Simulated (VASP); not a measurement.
# CuCl2 (Fm-3m) in VASP: further runs, part 2 of 2

VASP 6.6.1. The steps go on from the part before.

**3. Single point, LDA, collinear spin**

Contents of INCAR:

```
SYSTEM = CuCl2
ALGO = Normal
EDIFF = 1E-6
ENCUT = 600
GGA = CA
GGA_COMPAT = .FALSE.
ISIF = 2
ISMEAR = 0
ISPIN = 2
LASPH = .TRUE.
LCHARG = .TRUE.
LELF = .TRUE.
LMAXMIX = 4
LORBIT = 11
LREAL = .FALSE.
LVHAR = .TRUE.
LWAVE = .FALSE.
MAGMOM = 1 0 0
NBANDS = 24
NELM = 200
NUPDOWN = 1.0
PREC = Accurate
SIGMA = 0.05
```

Contents of KPOINTS:

```
k-points
0
G
  5 5 5
  0 0 0
```

Contents of POSCAR:

```
CuCl2
1.0
    0.0000000000      3.0438866400      3.0438866400
    3.0438866400      0.0000000000      3.0438866400
    3.0438866400      3.0438866400      0.0000000000
Cu Cl
1 2
Direct
    0.0000000000      0.0000000000      0.0000000000
    0.2500000000      0.2500000000      0.2500000000
    0.7500000000      0.7500000000      0.7500000000
```

Potentials or basis: VASP PAW LDA potentials, release 64 (Cu, Cl).

Launch:

```sh
> cat potpaw_LDA.64/Cu/POTCAR potpaw_LDA.64/Cl/POTCAR > POTCAR
> mpirun -np 1 vasp_std > vasp.out
```

OUTCAR:

```text
SYSTEM = CuCl2
   EDIFF = 1E-6
   ENCUT = 600
   GGA = CA
   ISIF = 2
   ISMEAR = 0
   ISPIN = 2
   LASPH = .TRUE.
   LORBIT = 11
   LREAL = .FALSE.
   NELM = 200
   NUPDOWN = 1.0
   PREC = Accurate

 ion  position               nearest neighbor table
   1  0.000  0.000  0.000-   3 2.64   3 2.64   3 2.64   2 2.64   3 2.64   2 2.64   2 2.64   2 2.64

   2  0.250  0.250  0.250-   1 2.64   1 2.64   1 2.64   1 2.64
   3  0.750  0.750  0.750-   1 2.64   1 2.64   1 2.64   1 2.64

  LATTYP: Found a face centered cubic cell.
 ALAT       =     6.0877732800

  Lattice vectors:

 A1 = (   0.0000000000,   3.0438866400,   3.0438866400)
 A2 = (   3.0438866400,   0.0000000000,   3.0438866400)
 A3 = (   3.0438866400,   3.0438866400,   0.0000000000)

Analysis of symmetry for initial positions (statically):
=====================================================================
 Subroutine PRICEL returns:
 Original cell was already a primitive cell.

 Routine SETGRP: Setting up the symmetry group for a
 face centered cubic supercell.

 Subroutine GETGRP returns: Found 48 space group operations
 (whereof 48 operations were pure point group operations)
 out of a pool of 48 trial point group operations.

The static configuration has the point symmetry O_h .

Analysis of symmetry for dynamics (positions and initial velocities):
=====================================================================
 Subroutine PRICEL returns:
 Original cell was already a primitive cell.

 Routine SETGRP: Setting up the symmetry group for a
 face centered cubic supercell.

 Subroutine GETGRP returns: Found 48 space group operations
 (whereof 48 operations were pure point group operations)
 out of a pool of 48 trial point group operations.

The dynamic configuration has the point symmetry O_h .

Analysis of structural, dynamic, and magnetic symmetry:
=====================================================================
 Subroutine PRICEL returns:
 Original cell was already a primitive cell.

 Routine SETGRP: Setting up the symmetry group for a
 face centered cubic supercell.

 Subroutine GETGRP returns: Found 48 space group operations
 (whereof 48 operations were pure point group operations)
 out of a pool of 48 trial point group operations.

The overall configuration has the point symmetry O_h .

 Subroutine INISYM returns: Found 48 space group operations
 (whereof 48 operations are pure point group operations),
 and found     1 'primitive' translations

----------------------------------------------------------------------------------------

                                     Primitive cell

  volume of cell :      56.4047

  direct lattice vectors                    reciprocal lattice vectors
     0.000000000  3.043886640  3.043886640    -0.164263673  0.164263673  0.164263673
     3.043886640  0.000000000  3.043886640     0.164263673 -0.164263673  0.164263673
     3.043886640  3.043886640  0.000000000     0.164263673  0.164263673 -0.164263673

  length of vectors
     4.304705769  4.304705769  4.304705769     0.284513028  0.284513028  0.284513028
[... 60 lines left out ...]
   ISTART =      0    job   : 0-new  1-cont  2-samecut
   ICHARG =      2    charge: 1-file 2-atom 10-const
   ISPIN  =      2    spin polarized calculation?
   LNONCOLLINEAR =      F non collinear calculations
   LSORBIT =      F    spin-orbit coupling
   LASPH  =      T    aspherical Exc in radial PAW
   ENCUT  =  600.0 eV  44.10 Ry    6.64 a.u.   8.60  8.60  8.60*2*pi/ulx,y,z
   NELM   =    200;   NELMIN=  2; NELMDL= -5     # of ELM steps
   EDIFF  = 0.1E-05   stopping-criterion for ELM
   LREAL  =      F    real-space projection
   EDIFFG = 0.1E-04   stopping-criterion for IOM
   NSW    =      0    number of steps for IOM
   IBRION =     -1    ionic relax: 0-MD 1-quasi-New 2-CG
   NFREE  =      0    steps in history (QN), initial steepest desc. (CG)
   ISIF   =      2    stress and relaxation
   ISYM   =      2    0-nonsym 1-usesym 2-fastsym
   POTIM  = 0.5000    time-step for ionic-motion
   TEBEG  =    0.0;   TEEND  =   0.0 temperature during run
   PSTRESS=    0.0 pullay stress
   NELECT =      25.0000    total number of electrons
   NUPDOWN=       1.0000    fix difference up-down
   EMIN   =  10.00;   EMAX   =-10.00  energy-range for DOS
   EFERMI =   0.00;   METHOD = LEGACY
   ISMEAR =     0;   SIGMA  =   0.05  broadening in eV -4-tet -1-fermi 0-gaus
   EFERMI_NEDOS =   21; number of points for ismear=-14 and -15
   IALGO  =     38    algorithm
   IMIX   =      4    mixing-type and parameters
     AMIX     =   0.40;   BMIX     =  1.00
     AMIX_MAG =   1.60;   BMIX_MAG =  1.00
  volume/ion in A,a.u.               =      18.80       126.88
  Fermi-wavevector in a.u.,A,eV,Ry     =   1.248197  2.358750 21.197809  1.557995
  Thomas-Fermi vector in A             =   2.382294
   LORBIT       =     11    0 simple, 1 ext, 2 COOP (PROOUT), +10 PAW based schemes
   GGA     = CA    functional components
   LHFCALC =     F    Hartree Fock is set to
   AEXX    =    0.0000 exact exchange contribution
   IVDW    =     0    specifies the selected vdW correction
   LEPSILON=     F    determine dielectric tensor
   LRPA    =     F    only Hartree local field effects (RPA)
 spin polarized calculation
 Gauss-broadening in eV      SIGMA  =   0.05
  energy-cutoff  :      600.00
  volume of cell :       56.40
 maximum number of plane-waves:      1901
 NGX is ok and might be reduce to    36

 number of electron      25.0000009 magnetization       1.0000001

 Free energy of the ion-electron system (eV)
  ---------------------------------------------------
  ext. energy  EPLUGINS =         0.00000000
  ---------------------------------------------------
  free energy    TOTEN  =        -9.33074333 eV

  energy without entropy =       -9.32434741  energy(sigma->0) =       -9.32754537

 E-fermi :   2.9953     XC(G=0): -10.3189

 val. band max:        3.0994559628   @ k =  -0.4000   0.4000   0.2000
 cond. band min:       3.0116255057   @ k =   0.4000   0.4000   0.0000
 fundamental gap:     -0.0878304570
 Fermi energy:         3.3609904137

 spin component 1

 k-point     1 :       0.0000    0.0000    0.0000
  band No.  band energies     occupation
      1     -12.7105      1.00000
      2     -10.2668      1.00000
      3      -1.2740      1.00000
      4      -1.2740      1.00000
      5      -1.2740      1.00000
      6       1.3210      1.00000
[... 259 lines left out ...]
     23      18.5051      0.00000
     24      18.6258      0.00000
 Fermi energy:         2.9952654418

 spin component 2

 k-point     1 :       0.0000    0.0000    0.0000
  band No.  band energies     occupation
      1     -12.4385      1.00000
      2      -9.9426      1.00000
      3      -1.0098      1.00000
      4      -1.0098      1.00000
      5      -1.0098      1.00000
      6       1.5798      1.00000
[... 259 lines left out ...]
     23      18.6582      0.00000
     24      18.8247      0.00000

------------------------ aborting loop because EDIFF is reached ----------------------------------------

  FORCE on cell =-STRESS in cart. coord.  units (eV):
  Direction    XX          YY          ZZ          XY          YZ          ZX
  --------------------------------------------------------------------------------------
  -------------------------------------------------------------------------------------
  Total       -1.3228697     -1.3228697     -1.3228697     -0.0000000     -0.0000000      0.0000000
  in kB      -37.5761471    -37.5761471    -37.5761471     -0.0000000     -0.0000000      0.0000000
  external PRESSURE =     -37.5761471 kB  Pullay stress =       0.0000000 kB

 VOLUME and BASIS-vectors are now :
 -----------------------------------------------------------------------------
  energy-cutoff  :      600.00
  volume of cell :       56.40
      direct lattice vectors                 reciprocal lattice vectors
     0.000000000  3.043886640  3.043886640    -0.164263673  0.164263673  0.164263673
     3.043886640  0.000000000  3.043886640     0.164263673 -0.164263673  0.164263673
     3.043886640  3.043886640  0.000000000     0.164263673  0.164263673 -0.164263673

 POSITION                                       TOTAL-FORCE (eV/Angst)
 -----------------------------------------------------------------------------------
      0.00000      0.00000      0.00000         0.000000      0.000000      0.000000
      1.52194      1.52194      1.52194        -0.000000     -0.000000     -0.000000
      4.56583      4.56583      4.56583         0.000000      0.000000      0.000000
 -----------------------------------------------------------------------------------
    total drift:                               -0.000000      0.000000      0.000000

  FREE ENERGIE OF THE ION-ELECTRON SYSTEM (eV)
  ---------------------------------------------------
  free  energy   TOTEN  =        -9.3307433338 eV

  energy  without entropy=       -9.3243474146  energy(sigma->0) =       -9.32754537

 total charge

# of ion       s       p       d       tot
------------------------------------------
    1        0.241   0.199   9.213   9.652
    2        1.618   3.404   0.000   5.021
    3        1.618   3.404   0.000   5.021
--------------------------------------------------
tot          3.476   7.006   9.213  19.695

 magnetization (x)

# of ion       s       p       d       tot
------------------------------------------
    1       -0.005  -0.003   0.371   0.363
    2        0.004   0.266   0.000   0.270
    3        0.004   0.266   0.000   0.270
--------------------------------------------------
tot          0.002   0.529   0.371   0.902
```

OSZICAR:

```text
N       E                     dE             d eps       ncg     rms          rms(c)
DAV:   1     0.203445720405E+03    0.20345E+03   -0.12296E+04  1000   0.135E+03
DAV:   2     0.112955069923E+02   -0.19215E+03   -0.17539E+03  1088   0.315E+02
DAV:   3    -0.104743162515E+02   -0.21770E+02   -0.21240E+02  1224   0.956E+01
DAV:   4    -0.112195936684E+02   -0.74528E+00   -0.74321E+00  1192   0.169E+01
DAV:   5    -0.112456939468E+02   -0.26100E-01   -0.26096E-01  1432   0.346E+00    0.126E+01
DAV:   6    -0.116877947652E+02   -0.44210E+00   -0.19343E+01  1200   0.933E+01    0.135E+01
DAV:   7    -0.935774526839E+01    0.23300E+01   -0.52749E+00  1200   0.695E+01    0.419E+00
DAV:   8    -0.939976077259E+01   -0.42016E-01   -0.11903E+00  1328   0.238E+01    0.337E+00
DAV:   9    -0.935990110513E+01    0.39860E-01   -0.54799E-01  1328   0.197E+01    0.233E+00
DAV:  10    -0.933088078897E+01    0.29020E-01   -0.77574E-02  1384   0.844E+00    0.423E-01
DAV:  11    -0.933100434856E+01   -0.12356E-03   -0.11488E-02  1504   0.852E-01    0.329E-01
DAV:  12    -0.933104291864E+01   -0.38570E-04   -0.21293E-04  1416   0.114E-01    0.316E-01
DAV:  13    -0.933081772547E+01    0.22519E-03   -0.15275E-03  1320   0.102E+00    0.191E-01
DAV:  14    -0.933075106639E+01    0.66659E-04   -0.25367E-04  1432   0.297E-01    0.696E-02
DAV:  15    -0.933074347402E+01    0.75924E-05   -0.21184E-05  1192   0.265E-02    0.150E-02
DAV:  16    -0.933074333379E+01    0.14024E-06   -0.15873E-06  1008   0.266E-02
   1 F= -.93307433E+01 E0= -.93275454E+01  d E =-.639592E-02  mag=     1.0000
```

Wall time 46 s (1 thread of Intel Xeon 8481C, shared host); peak memory 0.19 GiB.

What came out:

| Property | Result |
| --- | --- |
| Free energy | -9.3307 eV |
| Pressure | -3.8 GPa |
| Net moment | 1.00 μB per cell |
| Site moments | Cu +0.36; Cl +0.27 μB |
| Valence electrons inside the program's atomic spheres | Cu 9.65; Cl 5.02 |

Caveat: the cell stands under tension; the total moment is fixed, so each spin has its own Fermi level and the state may be an excited one; a cell with one magnetic atom can't hold antiferromagnetic order, which such compounds often take.
